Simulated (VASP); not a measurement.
# CdSe in VASP: notebook

The runs below take CdSe through single point, with PBE.

All numbers are computed with VASP 6.6.1; they aren't measurements. Logs are shortened: lines on timing, memory, paths and dates and some standing lists are left out, and cuts for length are marked.

## (1) The cell of the first run

The cell holds a repeated cell, 18 atoms: a = 4.382 Å, b = 4.382 Å, c = 32.197 Å, α = 90.00°, β = 90.00°, γ = 120.00°.

## (2) Single point, PBE

INCAR reads:

```
PREC = Accurate
ENCUT = 400
EDIFF = 1E-6
ISMEAR = 0
SIGMA = 0.03
LREAL = F
LASPH = T
NELM = 120
ALGO = Normal
ISIF = 2
LWAVE = F
LCHARG = F
GGA = PE
NBANDS = 96
GGA_COMPAT = F
```

KPOINTS reads:

```
Automatic mesh
0
Gamma
  6 6 1
```

POSCAR reads:

```
CdSe
1.0
    4.3815181418      0.0000000000      0.0000000000
   -2.1907590709      3.7945060179      0.0000000000
    0.0000000000      0.0000000000     32.1974521669
Cd Se
9 9
Direct
    0.0000000000      0.0000000000     -0.0000000175
    0.3333333333      0.6666666667      0.1111110936
    0.6666666667      0.3333333333      0.2222222047
    0.0000000000      0.0000000000      0.3333333158
    0.3333333333      0.6666666667      0.4444444269
    0.6666666667      0.3333333333      0.5555555380
    0.0000000000      0.0000000000      0.6666666491
    0.3333333333      0.6666666667      0.7777777602
    0.6666666667      0.3333333333      0.8888888713
    0.0000000000      0.0000000000      0.0833333114
    0.3333333333      0.6666666667      0.1944444225
    0.6666666667      0.3333333333      0.3055555337
    0.0000000000      0.0000000000      0.4166666448
    0.3333333333      0.6666666667      0.5277777559
    0.6666666667      0.3333333333      0.6388888670
    0.0000000000      0.0000000000      0.7499999781
    0.3333333333      0.6666666667      0.8611110892
    0.6666666667      0.3333333333      0.9722222003
```

Potentials or basis: VASP PAW PBE potentials, release 64 (Cd, Se).

On the command line:

```bash
$ cat potpaw_PBE.64/Cd/POTCAR potpaw_PBE.64/Se/POTCAR > POTCAR
$ mpirun -np 1 vasp_std > vasp.out
```

OUTCAR:

```text
PREC = Accurate
   ENCUT = 400
   EDIFF = 1E-6
   ISMEAR = 0
   LREAL = F
   LASPH = T
   NELM = 120
   ISIF = 2
   GGA = PE

 ion  position               nearest neighbor table
   1  0.000  0.000  1.000-  10 2.68  18 2.68  18 2.68  18 2.68
   2  0.333  0.667  0.111-  11 2.68  10 2.68  10 2.68  10 2.68
   3  0.667  0.333  0.222-  12 2.68  11 2.68  11 2.68  11 2.68
   4  0.000  0.000  0.333-  13 2.68  12 2.68  12 2.68  12 2.68
   5  0.333  0.667  0.444-  14 2.68  13 2.68  13 2.68  13 2.68
   6  0.667  0.333  0.556-  15 2.68  14 2.68  14 2.68  14 2.68
[... 10 lines left out ...]
  17  0.333  0.667  0.861-   8 2.68   9 2.68   9 2.68   9 2.68
  18  0.667  0.333  0.972-   9 2.68   1 2.68   1 2.68   1 2.68

  LATTYP: Found a hexagonal cell.
 ALAT       =     4.3815181418
 C/A-ratio  =     7.3484694402

  Lattice vectors:

 A1 = (   4.3815181418,   0.0000000000,   0.0000000000)
 A2 = (  -2.1907590709,   3.7945060179,   0.0000000000)
 A3 = (   0.0000000000,   0.0000000000,  32.1974521669)

Analysis of symmetry for initial positions (statically):
=====================================================================
 Subroutine PRICEL returns following result:

  LATTYP: Found a face centered cubic cell.
 ALAT       =     6.1964024984

  Lattice vectors:

 A1 = (   2.1907590707,  -1.2648353392,   3.5774946849)
 A2 = (  -0.0000000002,   2.5296706787,   3.5774946849)
 A3 = (  -2.1907590705,  -1.2648353396,   3.5774946849)

   9 primitive cells build up your supercell.

 Routine SETGRP: Setting up the symmetry group for a
 hexagonal supercell.

 Subroutine GETGRP returns: Found  6 space group operations
 (whereof  6 operations were pure point group operations)
 out of a pool of 24 trial point group operations.

The static configuration has the point symmetry C_3v.

Analysis of symmetry for dynamics (positions and initial velocities):
=====================================================================
 Subroutine PRICEL returns following result:

  LATTYP: Found a face centered cubic cell.
 ALAT       =     6.1964024984

  Lattice vectors:

 A1 = (   2.1907590707,  -1.2648353392,   3.5774946849)
 A2 = (  -0.0000000002,   2.5296706787,   3.5774946849)
 A3 = (  -2.1907590705,  -1.2648353396,   3.5774946849)

   9 primitive cells build up your supercell.

 Routine SETGRP: Setting up the symmetry group for a
 hexagonal supercell.

 Subroutine GETGRP returns: Found  6 space group operations
 (whereof  6 operations were pure point group operations)
 out of a pool of 24 trial point group operations.

The dynamic configuration has the point symmetry C_3v.

 Subroutine INISYM returns: Found  6 space group operations
 (whereof  6 operations are pure point group operations),
 and found     9 'primitive' translations

----------------------------------------------------------------------------------------

                                     Primitive cell

  volume of cell :      59.4783

  direct lattice vectors                    reciprocal lattice vectors
     2.190759071 -1.264835339  3.577494685     0.228231396 -0.131769458  0.093175074
    -0.000000000  2.529670679  3.577494685    -0.000000000  0.263538915  0.093175074
    -2.190759070 -1.264835340  3.577494685    -0.228231396 -0.131769458  0.093175074

  length of vectors
     4.381518226  4.381518226  4.381518226     0.279525230  0.279525230  0.279525230

  position of ions in fractional coordinates (direct lattice)
     0.999999948  0.999999948  0.999999948
     0.249999934  0.249999934  0.249999934

  ion indices of the primitive-cell ions
   primitive index   ion index
                 1           1
                 2          10

----------------------------------------------------------------------------------------

 KPOINTS: Automatic mesh

Automatic generation of k-mesh.
 Grid dimensions read from file:
 generate k-points for:    6    6    1

 Generating k-lattice:

  Cartesian coordinates                     Fractional coordinates (reciprocal lattice)
     0.038038566  0.021961576  0.000000000     0.166666667  0.000000000  0.000000000
     0.000000000  0.043923153  0.000000000     0.000000000  0.166666667  0.000000000
     0.000000000  0.000000000  0.031058358     0.000000000  0.000000000  1.000000000

  Length of vectors
     0.043923153  0.043923153  0.031058358

  Shift w.r.t. Gamma in fractional coordinates (k-lattice)
     0.000000000  0.000000000  0.000000000

 Subroutine IBZKPT returns following result:
 ===========================================

 Found      7 irreducible k-points:

 Following reciprocal coordinates:
            Coordinates               Weight
  0.000000  0.000000  0.000000      1.000000
  0.166667  0.000000  0.000000      6.000000
  0.333333  0.000000  0.000000      6.000000
  0.500000  0.000000  0.000000      3.000000
  0.166667  0.166667  0.000000      6.000000
  0.333333  0.166667  0.000000     12.000000
  0.333333  0.333333  0.000000      2.000000
   k-points           NKPTS =      7   k-points in BZ     NKDIM =      7   number of bands    NBANDS=     96
   number of dos      NEDOS =    301   number of ions     NIONS =     18
   total plane-waves  NPLWV = 189000
   dimension x,y,z NGX =    30 NGY =   30 NGZ =  210
   dimension x,y,z NGXF=    60 NGYF=   60 NGZF=  420
   ions per type =               9   9
   NGX,Y,Z   is equivalent  to a cutoff of  11.38, 11.38, 10.84 a.u.
   NGXF,Y,Z  is equivalent  to a cutoff of  22.77, 22.77, 21.69 a.u.
 SYSTEM =  unknown system
   PREC   = accura    normal or accurate (medium, high low for compatibility)
   ISTART =      0    job   : 0-new  1-cont  2-samecut
   ICHARG =      2    charge: 1-file 2-atom 10-const
   ISPIN  =      1    spin polarized calculation?
   LNONCOLLINEAR =      F non collinear calculations
   LSORBIT =      F    spin-orbit coupling
   LASPH  =      T    aspherical Exc in radial PAW
   ENCUT  =  400.0 eV  29.40 Ry    5.42 a.u.   7.15  7.15 52.51*2*pi/ulx,y,z
   NELM   =    120;   NELMIN=  2; NELMDL= -5     # of ELM steps
   EDIFF  = 0.1E-05   stopping-criterion for ELM
   LREAL  =      F    real-space projection
   EDIFFG = 0.1E-04   stopping-criterion for IOM
   NSW    =      0    number of steps for IOM
   IBRION =     -1    ionic relax: 0-MD 1-quasi-New 2-CG
   NFREE  =      0    steps in history (QN), initial steepest desc. (CG)
   ISIF   =      2    stress and relaxation
   ISYM   =      2    0-nonsym 1-usesym 2-fastsym
   POTIM  = 0.5000    time-step for ionic-motion
   TEBEG  =    0.0;   TEEND  =   0.0 temperature during run
   PSTRESS=    0.0 pullay stress
   NELECT =     162.0000    total number of electrons
   NUPDOWN=      -1.0000    fix difference up-down
   EMIN   =  10.00;   EMAX   =-10.00  energy-range for DOS
   EFERMI =   0.00;   METHOD = LEGACY
   ISMEAR =     0;   SIGMA  =   0.03  broadening in eV -4-tet -1-fermi 0-gaus
   EFERMI_NEDOS =   21; number of points for ismear=-14 and -15
   IALGO  =     38    algorithm
   IMIX   =      4    mixing-type and parameters
     AMIX     =   0.40;   BMIX     =  1.00
     AMIX_MAG =   1.60;   BMIX_MAG =  1.00
  volume/ion in A,a.u.               =      29.74       200.69
  Fermi-wavevector in a.u.,A,eV,Ry     =   1.099122  2.077040 16.436790  1.208070
  Thomas-Fermi vector in A             =   2.235512
   LORBIT       =      0    0 simple, 1 ext, 2 COOP (PROOUT), +10 PAW based schemes
   GGA     = PE    functional components
   LHFCALC =     F    Hartree Fock is set to
   AEXX    =    0.0000 exact exchange contribution
   IVDW    =     0    specifies the selected vdW correction
   LEPSILON=     F    determine dielectric tensor
   LRPA    =     F    only Hartree local field effects (RPA)
 non-spin polarized calculation
 Gauss-broadening in eV      SIGMA  =   0.03
  energy-cutoff  :      400.00
  volume of cell :      535.31
 maximum number of plane-waves:      9756
 NGX is ok and might be reduce to    30
   NGX = 15   NGY = 15   NGZ =105

 number of electron     161.9999950 magnetization

 Free energy of the ion-electron system (eV)
  ---------------------------------------------------
  ext. energy  EPLUGINS =         0.00000000
  ---------------------------------------------------
  free energy    TOTEN  =       -49.45543594 eV

  energy without entropy =      -49.45543594  energy(sigma->0) =      -49.45543594

 E-fermi :   0.6811     XC(G=0):  -8.6336

 val. band max:        0.5172069888   @ k =   0.0000   0.0000   0.0000
 cond. band min:       1.0075991699   @ k =   0.0000   0.0000   0.0000
 fundamental gap:      0.4903921811
 Fermi energy:         0.6810979805

 k-point     1 :       0.0000    0.0000    0.0000
  band No.  band energies     occupation
      1     -11.7797      2.00000
      2     -11.7422      2.00000
      3     -11.7422      2.00000
      4     -11.6464      2.00000
      5     -11.6464      2.00000
      6     -11.5363      2.00000
[... 85 lines left out ...]
     92       6.2455      0.00000
     93       6.2759      0.00000

 k-point     2 :       0.1667    0.0000    0.0000
  band No.  band energies     occupation
      1     -11.7072      2.00000
      2     -11.6753      2.00000
      3     -11.6728      2.00000
      4     -11.5916      2.00000
      5     -11.5876      2.00000
      6     -11.4949      2.00000
[... 85 lines left out ...]
     92       5.4106      0.00000
     93       5.7056      0.00000

 k-point     3 :       0.3333    0.0000    0.0000
  band No.  band energies     occupation
      1     -11.5484      2.00000
      2     -11.5364      2.00000
      3     -11.5175      2.00000
      4     -11.4877      2.00000
      5     -11.4582      2.00000
      6     -11.4253      2.00000
[... 85 lines left out ...]
     92       4.5329      0.00000
     93       4.8829      0.00000

 k-point     4 :       0.5000    0.0000    0.0000
  band No.  band energies     occupation
      1     -11.4512      2.00000
      2     -11.4512      2.00000
      3     -11.4294      2.00000
      4     -11.4294      2.00000
      5     -11.3951      2.00000
      6     -11.3951      2.00000
[... 85 lines left out ...]
     92       4.4979      0.00000
     93       4.4979      0.00000

 k-point     5 :       0.1667    0.1667    0.0000
  band No.  band energies     occupation
      1     -11.5916      2.00000
      2     -11.5664      2.00000
      3     -11.5664      2.00000
      4     -11.5029      2.00000
      5     -11.5029      2.00000
      6     -11.4309      2.00000
[... 85 lines left out ...]
     92       5.2956      0.00000
     93       5.3854      0.00000

 k-point     6 :       0.3333    0.1667    0.0000
  band No.  band energies     occupation
      1     -11.4536      2.00000
      2     -11.4528      2.00000
      3     -11.4309      2.00000
      4     -11.4294      2.00000
      5     -11.3954      2.00000
      6     -11.3946      2.00000
[... 85 lines left out ...]
     92       4.9685      0.00000
     93       4.9786      0.00000

 k-point     7 :       0.3333    0.3333    0.0000
  band No.  band energies     occupation
      1     -11.3779      2.00000
      2     -11.3779      2.00000
      3     -11.3779      2.00000
      4     -11.3779      2.00000
      5     -11.3779      2.00000
      6     -11.3779      2.00000
[... 85 lines left out ...]
     92       5.9146      0.00000
     93       5.9146      0.00000
 [bands above 93 left out]

------------------------ aborting loop because EDIFF is reached ----------------------------------------

  FORCE on cell =-STRESS in cart. coord.  units (eV):
  Direction    XX          YY          ZZ          XY          YZ          ZX
  --------------------------------------------------------------------------------------
  -------------------------------------------------------------------------------------
  Total       -0.3880056     -0.3880056     -0.4793591      0.0000000      0.0000000      0.0000000
  in kB       -1.1613075     -1.1613075     -1.4347300      0.0000000      0.0000000      0.0000000
  external PRESSURE =      -1.2524483 kB  Pullay stress =       0.0000000 kB

 VOLUME and BASIS-vectors are now :
 -----------------------------------------------------------------------------
  energy-cutoff  :      400.00
  volume of cell :      535.31
      direct lattice vectors                 reciprocal lattice vectors
     4.381518142  0.000000000  0.000000000     0.228231396  0.131769458  0.000000000
    -2.190759071  3.794506018  0.000000000     0.000000000  0.263538915  0.000000000
     0.000000000  0.000000000 32.197452167     0.000000000  0.000000000  0.031058358

 POSITION                                       TOTAL-FORCE (eV/Angst)
 -----------------------------------------------------------------------------------
      0.00000      0.00000     32.19745        -0.000000      0.000000      0.001079
     -0.00000      2.52967      3.57749        -0.000000      0.000000      0.001079
      2.19076      1.26484      7.15499        -0.000000      0.000000      0.001079
      0.00000      0.00000     10.73248        -0.000000      0.000000      0.001079
     -0.00000      2.52967     14.30998        -0.000000      0.000000      0.001079
      2.19076      1.26484     17.88747        -0.000000      0.000000      0.001079
[... 10 lines left out ...]
     -0.00000      2.52967     27.72558        -0.000000      0.000000     -0.001079
      2.19076      1.26484     31.30308        -0.000000      0.000000     -0.001079
 -----------------------------------------------------------------------------------
    total drift:                               -0.000004     -0.000001     -0.000033

  FREE ENERGIE OF THE ION-ELECTRON SYSTEM (eV)
  ---------------------------------------------------
  free  energy   TOTEN  =       -49.4554359371 eV

  energy  without entropy=      -49.4554359371  energy(sigma->0) =      -49.45543594
```

Wall time 12 min (1 thread of AMD EPYC 9755, shared host); peak memory 0.47 GiB.

Results:

- Free energy: -49.4554 eV
- Pressure: -0.1 GPa
- Band gap on the k mesh: 0.49 eV

Levels at points of the mesh, in eV from the valence-band top:
```tsv
k point	band 78	band 79	band 80	band 81	band 82	band 83	band 84	band 85
(0.00, 0.00, 0.00)	-0.09	0.00	0.00	0.00	0.49	1.37	1.37	2.09
(0.50, 0.00, 0.00)	-0.79	-0.79	-0.71	-0.71	2.47	2.47	3.24	3.25
```

Caveat: semilocal functionals underestimate gaps, and a narrow one can read as zero.

[end of part 1 of 2]
